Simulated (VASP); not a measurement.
# O2 in VASP: a series of runs

The runs below take O2 through single point, relaxation of the atoms, with PBEsol.

Program: VASP 6.6.1. These are calculated values, not measurements. Logs are shortened: lines on timing, memory, paths and dates and some standing lists are left out, and cuts for length are marked.

## 1. The cell of the first run

The cell holds a molecule in a box, 2 atoms: a = 9.000 Å, b = 9.500 Å, c = 10.000 Å, α = 90.00°, β = 90.00°, γ = 90.00°.

## 2. Single point, PBEsol, collinear spin, ferromagnetic start

Input file INCAR:

```
  PREC = Accurate
  ENCUT = 520
  EDIFF = 1E-6
  ISMEAR = -1
  SIGMA = 0.02
  LREAL = False
  LASPH = True
  NELM = 150
  ALGO = Normal
  ISIF = 2
  LWAVE = False
  LCHARG = False
  ISPIN = 2
  MAGMOM = 1 1
  LORBIT = 11
  GGA = PS
  NBANDS = 17
```

Input file KPOINTS:

```
regular mesh
0
Gamma
  1 1 1
```

Input file POSCAR:

```
O
1.0
    9.0000000000      0.0000000000      0.0000000000
    0.0000000000      9.5000000000      0.0000000000
    0.0000000000      0.0000000000     10.0000000000
O
2
Direct
    0.5000000000      0.5000000000      0.4394962669
    0.5000000000      0.5000000000      0.5605037331
```

Potentials or basis: VASP PAW PBE potentials, release 64 (O).

The run is started by

```console
> cat potpaw_PBE.64/O/POTCAR > POTCAR
> mpirun -np 1 vasp_gam > vasp.out
```

OUTCAR:

```text
PREC = Accurate
   ENCUT = 520
   EDIFF = 1E-6
   ISMEAR = -1
   LREAL = False
   LASPH = True
   NELM = 150
   ISIF = 2
   ISPIN = 2
   LORBIT = 11
   GGA = PS

 ion  position               nearest neighbor table
   1  0.500  0.500  0.439-   2 1.21
   2  0.500  0.500  0.561-   1 1.21

  LATTYP: Found a simple orthorhombic cell.
 ALAT       =     9.0000000000
 B/A-ratio  =     1.0555555556
 C/A-ratio  =     1.1111111111

  Lattice vectors:

 A1 = (   9.0000000000,   0.0000000000,   0.0000000000)
 A2 = (   0.0000000000,   9.5000000000,   0.0000000000)
 A3 = (   0.0000000000,   0.0000000000,  10.0000000000)

Analysis of symmetry for initial positions (statically):
=====================================================================
 Subroutine PRICEL returns:
 Original cell was already a primitive cell.

 Routine SETGRP: Setting up the symmetry group for a
 simple orthorhombic supercell.

 Subroutine GETGRP returns: Found  8 space group operations
 (whereof  8 operations were pure point group operations)
 out of a pool of  8 trial point group operations.

The static configuration has the point symmetry D_2h.

Analysis of symmetry for dynamics (positions and initial velocities):
=====================================================================
 Subroutine PRICEL returns:
 Original cell was already a primitive cell.

 Routine SETGRP: Setting up the symmetry group for a
 simple orthorhombic supercell.

 Subroutine GETGRP returns: Found  8 space group operations
 (whereof  8 operations were pure point group operations)
 out of a pool of  8 trial point group operations.

The dynamic configuration has the point symmetry D_2h.

Analysis of structural, dynamic, and magnetic symmetry:
=====================================================================
 Subroutine PRICEL returns:
 Original cell was already a primitive cell.

 Routine SETGRP: Setting up the symmetry group for a
 simple orthorhombic supercell.

 Subroutine GETGRP returns: Found  8 space group operations
 (whereof  8 operations were pure point group operations)
 out of a pool of  8 trial point group operations.

The overall configuration has the point symmetry D_2h.

 Subroutine INISYM returns: Found  8 space group operations
 (whereof  8 operations are pure point group operations),
 and found     1 'primitive' translations

----------------------------------------------------------------------------------------

                                     Primitive cell

  volume of cell :     855.0000

  direct lattice vectors                    reciprocal lattice vectors
     9.000000000  0.000000000  0.000000000     0.111111111  0.000000000  0.000000000
     0.000000000  9.500000000  0.000000000     0.000000000  0.105263158  0.000000000
     0.000000000  0.000000000 10.000000000     0.000000000  0.000000000  0.100000000

  length of vectors
     9.000000000  9.500000000 10.000000000     0.111111111  0.105263158  0.100000000

  position of ions in fractional coordinates (direct lattice)
     0.500000000  0.500000000  0.439496267
     0.500000000  0.500000000  0.560503733

  ion indices of the primitive-cell ions
   primitive index   ion index
                 1           1
                 2           2

----------------------------------------------------------------------------------------

 KPOINTS: regular mesh

Automatic generation of k-mesh.
 Grid dimensions read from file:
 generate k-points for:    1    1    1

 Generating k-lattice:

  Cartesian coordinates                     Fractional coordinates (reciprocal lattice)
     0.111111111  0.000000000  0.000000000     1.000000000  0.000000000  0.000000000
     0.000000000  0.105263158  0.000000000     0.000000000  1.000000000  0.000000000
     0.000000000  0.000000000  0.100000000     0.000000000  0.000000000  1.000000000

  Length of vectors
     0.111111111  0.105263158  0.100000000

  Shift w.r.t. Gamma in fractional coordinates (k-lattice)
     0.000000000  0.000000000  0.000000000

 Subroutine IBZKPT returns following result:
 ===========================================

 Found      1 irreducible k-points:

 Following reciprocal coordinates:
            Coordinates               Weight
  0.000000  0.000000  0.000000      1.000000
   k-points           NKPTS =      1   k-points in BZ     NKDIM =      1   number of bands    NBANDS=     17
   number of dos      NEDOS =    301   number of ions     NIONS =      2
   total plane-waves  NPLWV = 403200
   dimension x,y,z NGX =    70 NGY =   72 NGZ =   80
   dimension x,y,z NGXF=   140 NGYF=  144 NGZF=  160
   ions per type =               2
   NGX,Y,Z   is equivalent  to a cutoff of  12.93, 12.60, 13.30 a.u.
   NGXF,Y,Z  is equivalent  to a cutoff of  25.86, 25.20, 26.60 a.u.
 SYSTEM =  unknown system
   PREC   = accura    normal or accurate (medium, high low for compatibility)
   ISTART =      0    job   : 0-new  1-cont  2-samecut
   ICHARG =      2    charge: 1-file 2-atom 10-const
   ISPIN  =      2    spin polarized calculation?
   LNONCOLLINEAR =      F non collinear calculations
   LSORBIT =      F    spin-orbit coupling
   LASPH  =      T    aspherical Exc in radial PAW
   ENCUT  =  520.0 eV  38.22 Ry    6.18 a.u.  16.73 17.66 18.59*2*pi/ulx,y,z
   NELM   =    150;   NELMIN=  2; NELMDL= -5     # of ELM steps
   EDIFF  = 0.1E-05   stopping-criterion for ELM
   LREAL  =      F    real-space projection
   EDIFFG = 0.1E-04   stopping-criterion for IOM
   NSW    =      0    number of steps for IOM
   IBRION =     -1    ionic relax: 0-MD 1-quasi-New 2-CG
   NFREE  =      0    steps in history (QN), initial steepest desc. (CG)
   ISIF   =      2    stress and relaxation
   ISYM   =      2    0-nonsym 1-usesym 2-fastsym
   POTIM  = 0.5000    time-step for ionic-motion
   TEBEG  =    0.0;   TEEND  =   0.0 temperature during run
   PSTRESS=    0.0 pullay stress
   NELECT =      12.0000    total number of electrons
   NUPDOWN=      -1.0000    fix difference up-down
   EMIN   =  10.00;   EMAX   =-10.00  energy-range for DOS
   EFERMI =   0.00;   METHOD = LEGACY
   ISMEAR =    -1;   SIGMA  =   0.02  broadening in eV -4-tet -1-fermi 0-gaus
   EFERMI_NEDOS =   21; number of points for ismear=-14 and -15
   IALGO  =     38    algorithm
   IMIX   =      4    mixing-type and parameters
     AMIX     =   0.40;   BMIX     =  1.00
     AMIX_MAG =   1.60;   BMIX_MAG =  1.00
  volume/ion in A,a.u.               =     427.50      2884.91
  Fermi-wavevector in a.u.,A,eV,Ry     =   0.394893  0.746240  2.121703  0.155941
  Thomas-Fermi vector in A             =   1.339966
   LORBIT       =     11    0 simple, 1 ext, 2 COOP (PROOUT), +10 PAW based schemes
   GGA     = PS    functional components
   LHFCALC =     F    Hartree Fock is set to
   AEXX    =    0.0000 exact exchange contribution
   IVDW    =     0    specifies the selected vdW correction
   LEPSILON=     F    determine dielectric tensor
   LRPA    =     F    only Hartree local field effects (RPA)
 spin polarized calculation
  energy-cutoff  :      520.00
  volume of cell :      855.00
 maximum number of plane-waves:     11510
 NGX is ok and might be reduce to    70

 number of electron      12.0000002 magnetization       2.0000001

 Free energy of the ion-electron system (eV)
  ---------------------------------------------------
  ext. energy  EPLUGINS =         0.00000000
  ---------------------------------------------------
  free energy    TOTEN  =       -10.26621531 eV

  energy without entropy =      -10.26621531  energy(sigma->0) =      -10.26621531

 E-fermi :  -6.1247     XC(G=0):  -0.6179

 val. band max:       -6.6245158104   @ k =   0.0000   0.0000   0.0000
 cond. band min:      -4.3611334918   @ k =   0.0000   0.0000   0.0000
 fundamental gap:      2.2633823186
 Fermi energy:        -6.1246562628

 spin component 1

 k-point     1 :       0.0000    0.0000    0.0000
  band No.  band energies     occupation
      1     -32.8622      1.00000
      2     -20.2087      1.00000
      3     -13.3758      1.00000
      4     -13.3758      1.00000
      5     -13.3617      1.00000
      6      -6.6245      1.00000
[... 9 lines left out ...]
     16       2.8073      0.00000
     17       2.8986      0.00000
 Fermi energy:        -6.1246562628

 spin component 2

 k-point     1 :       0.0000    0.0000    0.0000
  band No.  band energies     occupation
      1     -31.6141      1.00000
      2     -18.4283      1.00000
      3     -12.3310      1.00000
      4     -11.5388      1.00000
      5     -11.5388      1.00000
      6      -4.3611      0.00000
[... 9 lines left out ...]
     16       2.9746      0.00000
     17       2.9840      0.00000

------------------------ aborting loop because EDIFF is reached ----------------------------------------

  FORCE on cell =-STRESS in cart. coord.  units (eV):
  Direction    XX          YY          ZZ          XY          YZ          ZX
  --------------------------------------------------------------------------------------
  -------------------------------------------------------------------------------------
  Total       -0.0728513     -0.0726383      1.5843768      0.0000000      0.0000000      0.0000000
  in kB       -0.1365154     -0.1361163      2.9689504      0.0000000      0.0000000      0.0000000
  external PRESSURE =       0.8987729 kB  Pullay stress =       0.0000000 kB

 VOLUME and BASIS-vectors are now :
 -----------------------------------------------------------------------------
  energy-cutoff  :      520.00
  volume of cell :      855.00
      direct lattice vectors                 reciprocal lattice vectors
     9.000000000  0.000000000  0.000000000     0.111111111  0.000000000  0.000000000
     0.000000000  9.500000000  0.000000000     0.000000000  0.105263158  0.000000000
     0.000000000  0.000000000 10.000000000     0.000000000  0.000000000  0.100000000

 POSITION                                       TOTAL-FORCE (eV/Angst)
 -----------------------------------------------------------------------------------
      4.50000      4.75000      4.39496         0.000000      0.000000     -1.375867
      4.50000      4.75000      5.60504         0.000000      0.000000      1.375867
 -----------------------------------------------------------------------------------
    total drift:                                0.000000      0.000000     -0.000000

  FREE ENERGIE OF THE ION-ELECTRON SYSTEM (eV)
  ---------------------------------------------------
  free  energy   TOTEN  =       -10.2662153142 eV

  energy  without entropy=      -10.2662153142  energy(sigma->0) =      -10.26621531

 total charge

# of ion       s       p       d       tot
------------------------------------------
    1        1.609   3.307   0.000   4.917
    2        1.609   3.307   0.000   4.917
--------------------------------------------------
tot          3.218   6.615   0.000   9.833

 magnetization (x)

# of ion       s       p       d       tot
------------------------------------------
    1        0.009   0.797   0.000   0.806
    2        0.009   0.797   0.000   0.806
--------------------------------------------------
tot          0.018   1.594   0.000   1.612
```

Run time: 4.9 min. Hardware: 1 thread of Intel Xeon 8259CL, shared host; peak memory 1 GiB.

Results:

```
Free energy                                           : -10.2662 eV
Largest force                                         : 1.376 eV/Å
Gap between the frontier levels                       : 2.26 eV
Net moment                                            : 2.00 μB per cell
Site moments                                          : O +0.81 μB
Valence electrons inside the program's atomic spheres : O 4.92
```

Forces on the atoms (eV/Å):
```
O    0.000  0.000 -1.376
O    0.000  0.000  1.376
```

Caveat: the standard files for N, O and F lose accuracy on very short bonds; the PAW data sets were made with another functional, which shifts forces and pressure a little.

(Part 1 of 2 ends here.)
